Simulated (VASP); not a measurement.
# Pb (I4_1/amd) in VASP: notebook

Pb is run at these levels: LDA; tasks: electric field gradients.

All numbers are computed with VASP 6.6.1; they aren't measurements. Logs are shortened: lines on timing, memory, paths and dates and some standing lists are left out, and cuts for length are marked.

## (1) The cell of the first run

Symmetry: I4_1/amd, No. 141, tetragonal system. The conventional cell has a = 4.766 Å, b = 4.766 Å, c = 6.878 Å, α = 90.00°, β = 90.00°, γ = 90.00°. Within 3.9 Å of Pb (site symmetry -4m2) lie 4 Pb at 2.94 Å.

## (2) Electric field gradients, LDA (equal xx and yy strain of -2 %)

The input, INCAR:

```
SYSTEM = Pb
PREC = Accurate ; ENCUT = 520
EDIFF = 1E-8 ; ISMEAR = -1
SIGMA = 0.05 ; LREAL = .FALSE.
LASPH = .TRUE. ; NELM = 100
ALGO = Normal ; ISIF = 2
LWAVE = .FALSE. ; LCHARG = .FALSE.
GGA = CA ; LEFG = .TRUE.
NBANDS = 21
```

The input, KPOINTS:

```
Automatic mesh
0
G
  8 8 8
  0 0 0
```

The input, POSCAR:

```
Pb
1.0
    0.0000000000      3.3702200544      3.4390000555
    3.3702200544      0.0000000000      3.4390000555
    3.3702200544      3.3702200544      0.0000000000
Pb
2
Direct
    0.0000000000      0.0000000000      0.0000000000
    0.2500000000      0.2500000000      0.2500000000
```

Potentials or basis: VASP PAW LDA potentials, release 64 (Pb_d).

Run with:

```console
$ cat potpaw_LDA.64/Pb_d/POTCAR > POTCAR
$ mpirun -np 1 vasp_std > vasp.out
```

OUTCAR:

```text
SYSTEM = Pb
   PREC = Accurate
   ENCUT = 520
   EDIFF = 1E-8
   ISMEAR = -1
   LREAL = .FALSE.
   LASPH = .TRUE.
   NELM = 100
   ISIF = 2
   GGA = CA

 ion  position               nearest neighbor table
   1  0.000  0.000  0.000-   2 2.94   2 2.94   2 2.94   2 2.94
   2  0.250  0.250  0.250-   1 2.94   1 2.94   1 2.94   1 2.94

  LATTYP: Found a body centered tetragonal cell.
 ALAT       =     4.7662109091
 C/A-ratio  =     1.4430750636

  Lattice vectors:

 A1 = (  -3.3702200544,   0.0000000000,   3.4390000555)
 A2 = (   3.3702200544,   0.0000000000,   3.4390000555)
 A3 = (   0.0000000000,   3.3702200544,  -3.4390000555)

Analysis of symmetry for initial positions (statically):
=====================================================================
 Subroutine PRICEL returns:
 Original cell was already a primitive cell.

 Routine SETGRP: Setting up the symmetry group for a
 body centered tetragonal supercell.

 Subroutine GETGRP returns: Found 16 space group operations
 (whereof  8 operations were pure point group operations)
 out of a pool of 16 trial point group operations.

The static configuration has the point symmetry D_2d.
 The point group associated with its full space group is D_4h.

Analysis of symmetry for dynamics (positions and initial velocities):
=====================================================================
 Subroutine PRICEL returns:
 Original cell was already a primitive cell.

 Routine SETGRP: Setting up the symmetry group for a
 body centered tetragonal supercell.

 Subroutine GETGRP returns: Found 16 space group operations
 (whereof  8 operations were pure point group operations)
 out of a pool of 16 trial point group operations.

The dynamic configuration has the point symmetry D_2d.
 The point group associated with its full space group is D_4h.

 Subroutine INISYM returns: Found 16 space group operations
 (whereof  8 operations are pure point group operations),
 and found     1 'primitive' translations

----------------------------------------------------------------------------------------

                                     Primitive cell

  volume of cell :      78.1230

  direct lattice vectors                    reciprocal lattice vectors
     0.000000000  3.370220054  3.439000056    -0.148358265  0.148358265  0.145391100
     3.370220054  0.000000000  3.439000056     0.148358265 -0.148358265  0.145391100
     3.370220054  3.370220054  0.000000000     0.148358265  0.148358265 -0.145391100

  length of vectors
     4.815091338  4.815091338  4.766210909     0.255262456  0.255262456  0.255262456

  position of ions in fractional coordinates (direct lattice)
     0.000000000  0.000000000  0.000000000
     0.250000000  0.250000000  0.250000000

  ion indices of the primitive-cell ions
   primitive index   ion index
                 1           1
                 2           2

----------------------------------------------------------------------------------------

 KPOINTS: Automatic mesh

Automatic generation of k-mesh.
 Grid dimensions read from file:
 generate k-points for:    8    8    8

 Generating k-lattice:

  Cartesian coordinates                     Fractional coordinates (reciprocal lattice)
    -0.018544783  0.018544783  0.018173887     0.125000000  0.000000000  0.000000000
     0.018544783 -0.018544783  0.018173887     0.000000000  0.125000000  0.000000000
     0.018544783  0.018544783 -0.018173887     0.000000000  0.000000000  0.125000000

  Length of vectors
     0.031907807  0.031907807  0.031907807

  Shift w.r.t. Gamma in fractional coordinates (k-lattice)
     0.000000000  0.000000000  0.000000000

 Subroutine IBZKPT returns following result:
 ===========================================

 Found     59 irreducible k-points:

 Following reciprocal coordinates:
            Coordinates               Weight
  0.000000  0.000000  0.000000      1.000000
  0.125000  0.000000  0.000000      8.000000
  0.250000  0.000000  0.000000      8.000000
  0.375000  0.000000  0.000000      8.000000
  0.500000  0.000000  0.000000      4.000000
  0.125000  0.125000  0.000000      2.000000
[... 16 lines left out ...]
  0.250000  0.000000  0.125000     16.000000
  0.375000  0.000000  0.125000     16.000000
 [... further k-points ...]
   k-points           NKPTS =     59   k-points in BZ     NKDIM =     59   number of bands    NBANDS=     21
   number of dos      NEDOS =    301   number of ions     NIONS =      2
   total plane-waves  NPLWV =  46656
   dimension x,y,z NGX =    36 NGY =   36 NGZ =   36
   dimension x,y,z NGXF=    72 NGYF=   72 NGZF=   72
   ions per type =               2
   NGX,Y,Z   is equivalent  to a cutoff of  12.43, 12.43, 12.56 a.u.
   NGXF,Y,Z  is equivalent  to a cutoff of  24.86, 24.86, 25.11 a.u.
 SYSTEM =  Pb
   PREC   = accura    normal or accurate (medium, high low for compatibility)
   ISTART =      0    job   : 0-new  1-cont  2-samecut
   ICHARG =      2    charge: 1-file 2-atom 10-const
   ISPIN  =      1    spin polarized calculation?
   LNONCOLLINEAR =      F non collinear calculations
   LSORBIT =      F    spin-orbit coupling
   LASPH  =      T    aspherical Exc in radial PAW
   ENCUT  =  520.0 eV  38.22 Ry    6.18 a.u.   8.95  8.95  8.86*2*pi/ulx,y,z
   NELM   =    100;   NELMIN=  2; NELMDL= -5     # of ELM steps
   EDIFF  = 0.1E-07   stopping-criterion for ELM
   LREAL  =      F    real-space projection
   EDIFFG = 0.1E-06   stopping-criterion for IOM
   NSW    =      0    number of steps for IOM
   IBRION =     -1    ionic relax: 0-MD 1-quasi-New 2-CG
   NFREE  =      0    steps in history (QN), initial steepest desc. (CG)
   ISIF   =      2    stress and relaxation
   ISYM   =      2    0-nonsym 1-usesym 2-fastsym
   POTIM  = 0.5000    time-step for ionic-motion
   TEBEG  =    0.0;   TEEND  =   0.0 temperature during run
   PSTRESS=    0.0 pullay stress
   NELECT =      28.0000    total number of electrons
   NUPDOWN=      -1.0000    fix difference up-down
   EMIN   =  10.00;   EMAX   =-10.00  energy-range for DOS
   EFERMI =   0.00;   METHOD = LEGACY
   ISMEAR =    -1;   SIGMA  =   0.05  broadening in eV -4-tet -1-fermi 0-gaus
   EFERMI_NEDOS =   21; number of points for ismear=-14 and -15
   IALGO  =     38    algorithm
   IMIX   =      4    mixing-type and parameters
     AMIX     =   0.40;   BMIX     =  1.00
     AMIX_MAG =   1.60;   BMIX_MAG =  1.00
  volume/ion in A,a.u.               =      39.06       263.60
  Fermi-wavevector in a.u.,A,eV,Ry     =   1.162879  2.197523 18.398996  1.352288
  Thomas-Fermi vector in A             =   2.299435
   LORBIT       =      0    0 simple, 1 ext, 2 COOP (PROOUT), +10 PAW based schemes
   GGA     = CA    functional components
   LHFCALC =     F    Hartree Fock is set to
   AEXX    =    0.0000 exact exchange contribution
   IVDW    =     0    specifies the selected vdW correction
   LEPSILON=     F    determine dielectric tensor
   LRPA    =     F    only Hartree local field effects (RPA)
 non-spin polarized calculation
  energy-cutoff  :      520.00
  volume of cell :       78.12
 maximum number of plane-waves:      2132
   NGX = 17   NGY = 17   NGZ = 17

 number of electron      28.0000008 magnetization

 Free energy of the ion-electron system (eV)
  ---------------------------------------------------
  ext. energy  EPLUGINS =         0.00000000
  ---------------------------------------------------
  free energy    TOTEN  =        -7.88956796 eV

  energy without entropy =       -7.88598248  energy(sigma->0) =       -7.88777522

 E-fermi :   4.4700     XC(G=0):  -8.9365

 val. band max:        4.4603220638   @ k =  -0.1250   0.0000   0.1250
 cond. band min:       4.4835441607   @ k =   0.1250   0.0000   0.0000
 fundamental gap:      0.0232220968
 Fermi energy:         4.4700315448

 k-point     1 :       0.0000    0.0000    0.0000
  band No.  band energies     occupation
      1     -12.8189      2.00000
      2     -12.8189      2.00000
      3     -12.8058      2.00000
      4     -12.7310      2.00000
      5     -12.7242      2.00000
      6     -12.2612      2.00000
[... 13 lines left out ...]
     20      12.2033      0.00000
     21      12.4941      0.00000

 k-point     2 :       0.1250    0.0000    0.0000
  band No.  band energies     occupation
      1     -12.8358      2.00000
      2     -12.8285      2.00000
      3     -12.8099      2.00000
      4     -12.7055      2.00000
      5     -12.7005      2.00000
      6     -12.2812      2.00000
[... 13 lines left out ...]
     20      11.6506      0.00000
     21      11.8682      0.00000
[... 487 lines left out ...]
      5     -12.6353      2.00000
      6     -12.3771      2.00000
[... 13 lines left out ...]
     20      10.9918      0.00000
     21      12.4276      0.00000

 k-point    24 :       0.3750    0.0000    0.1250
  band No.  band energies     occupation
      1     -12.8853      2.00000
      2     -12.8571      2.00000
      3     -12.7821      2.00000
      4     -12.6435      2.00000
      5     -12.6076      2.00000
      6     -12.3994      2.00000
[... 13 lines left out ...]
     20      11.9872      0.00000
     21      12.8325      0.00000

 [... further k-points ...]
[... 5 lines left out ...]
  --------------------------------------------------------------------------------------
  -------------------------------------------------------------------------------------
  Total        0.3460868      0.3460868      0.2466962      0.0000000      0.0000000      0.0000000
  in kB        7.0976887      7.0976887      5.0593464      0.0000000      0.0000000      0.0000000
  external PRESSURE =       6.4182413 kB  Pullay stress =       0.0000000 kB

 VOLUME and BASIS-vectors are now :
 -----------------------------------------------------------------------------
  energy-cutoff  :      520.00
  volume of cell :       78.12
      direct lattice vectors                 reciprocal lattice vectors
     0.000000000  3.370220054  3.439000056    -0.148358265  0.148358265  0.145391100
     3.370220054  0.000000000  3.439000056     0.148358265 -0.148358265  0.145391100
     3.370220054  3.370220054  0.000000000     0.148358265  0.148358265 -0.145391100

 POSITION                                       TOTAL-FORCE (eV/Angst)
 -----------------------------------------------------------------------------------
      0.00000      0.00000      0.00000         0.000000      0.000000      0.000000
      1.68511      1.68511      1.71950        -0.000000     -0.000000     -0.000000
 -----------------------------------------------------------------------------------
    total drift:                                0.000000      0.000000      0.000000

  FREE ENERGIE OF THE ION-ELECTRON SYSTEM (eV)
  ---------------------------------------------------
  free  energy   TOTEN  =        -7.8895679587 eV

  energy  without entropy=       -7.8859824780  energy(sigma->0) =       -7.88777522

 Electric field gradients (V/A^2)
---------------------------------------------------------------------
 ion       V_xx      V_yy      V_zz      V_xy      V_xz      V_yz
---------------------------------------------------------------------
   1       8.883     8.883   -17.766    -0.001    -0.001    -0.001
   2       8.883     8.883   -17.766    -0.001    -0.001    -0.001
---------------------------------------------------------------------

 Electric field gradients after diagonalization (V/A^2)
 (convention: |V_zz| > |V_xx| > |V_yy|)
----------------------------------------------------------------------
 ion       V_xx      V_yy      V_zz     asymmetry (V_yy - V_xx)/ V_zz
----------------------------------------------------------------------
   1       8.884     8.882   -17.766       0.000
   2       8.884     8.882   -17.766       0.000
----------------------------------------------------------------------

           NMR quadrupolar parameters

 Cq : quadrupolar parameter    Cq=e*Q*V_zz/h
 eta: asymmetry parameters     (V_yy - V_xx)/ V_zz
 Q  : nuclear electric quadrupole moment in mb (millibarn)
----------------------------------------------------------------------
 ion       Cq(MHz)       eta       Q (mb)
----------------------------------------------------------------------
   1      -0.043       0.000       1.000
   2      -0.043       0.000       1.000
----------------------------------------------------------------------
```

It took 3.9 min on 1 thread of Intel Xeon 8259CL, shared host; peak memory 0.18 GiB.

Results:

```yaml
Free_energy: -7.8896 eV
Pressure: 0.6 GPa
Band_gap_on_the_k_mesh: zero (bands 14 and 15 overlap by 1.20 eV)
Largest_electric_field_gradient_by_atom: Pb -17.8 V/Å²
```

Stress tensor (GPa, compression positive):
```
0.71 0.00 0.00
0.00 0.71 0.00
0.00 0.00 0.51
```

Electric field gradients, principal values (V/Å²):
```
atom  least  middle  greatest (by size)
1 Pb  8.882   8.884             -17.766
2 Pb  8.882   8.884             -17.766
```

Caveat: the cell differs from its parent crystal (equal xx and yy strain of -2 %); without QUAD_EFG the Cq values of the log hold for a quadrupole moment of 1 mb, not for the nuclei; spin-orbit coupling is left out, which moves the levels of the heavy elements.

(Continued in part 2 of 2.)

The gap in the log of VASP goes by the Fermi energy; the results here count the filled bands.